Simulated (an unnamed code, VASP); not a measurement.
**One calculation of Ag, two programs**

Contents of INCAR:

```
  PREC = Accurate
  ENCUT = 600
  EDIFF = 1E-6
  ISMEAR = 0
  SIGMA = 0.1
  LREAL = False
  LASPH = True
  NELM = 100
  ALGO = Normal
  ISIF = 3
  LWAVE = False
  LCHARG = False
  GGA = PS
  IBRION = 2
  NSW = 90
  EDIFFG = -0.04
```

KPOINTS

```
Automatic mesh
0
Gamma
  6 6 6
```

POSCAR

```
Ag
1.0
    4.8488709451      0.0000000000      0.0000000000
   -2.4244354725      4.1992454181      0.0000000000
    0.0000000000      0.0000000000      2.9725687098
Ag
3
Direct
    0.0000000000      0.0000000000      0.0000000000
    0.3333333333      0.6666666667      0.5000000000
    0.6666666667      0.3333333333      0.5000000000
```

Input for the unnamed code:

```yaml
crystal:
  lattice:
    - [4.8488709451, 0.0, 0.0]
    - [-2.4244354725, 4.1992454181, 0.0]
    - [0.0, 0.0, 2.9725687098]
  atoms:
    - { symbol: Ag, position: [0.0, 0.0, 0.0] }
    - { symbol: Ag, position: [0.3333333333, 0.6666666667, 0.5] }
    - { symbol: Ag, position: [0.6666666667, 0.3333333333, 0.5] }
basis:
  ecutwfc: 420
kpoints:
  mp_grid: { grid: [6, 6, 6] }
hamiltonian:
  xc: pbesol
scf:
  occupations: { method: gaussian, width: 0.1 }
  lower_state_search: "off"
output:
  forces: true
  stress: true
  eigenvalues: true
relax:
  adjacent_minimum: "off"
  f_tol: 0.04
  max_steps: 70
  cell: { stress_tol: 0.4 }
```

Alike in both runs: task relaxation of cell and atoms; functional PBEsol; k mesh 6 × 6 × 6; occupations gaussian, width 0.1 eV; no spin polarisation.

|  | VASP | unnamed code |
| --- | --- | --- |
| version | VASP 6.6.1 | unnamed code |
| potentials or method | VASP PAW PBE potentials, release 64 (Ag), cutoff 600 eV | scalar-relativistic, plane waves, PAW |
| valence electrons in the cell | 33 | 57 |

|  | VASP | unnamed code | unnamed code less VASP |
| --- | --- | --- | --- |
| gap on the k mesh at the Fermi level, each at its own relaxed structure (eV) | none | none | - |
| relaxed volume (Å³/atom) | 17.02 | 17.04 | +0.023 |
| relaxed cell length with the largest relative difference (Å) | 4.654 | 4.657 | +0.0024 |

VASP's potentials were made for PBE, not for PBEsol. A gap of «none» marks a metal or a gap that the smearing closes. VASP's potentials hold 33 valence electrons a cell and the unnamed code's 57, so a difference there can come from the potentials and not from the codes.

Noted on VASP's run: the volume moved by over 15 %.
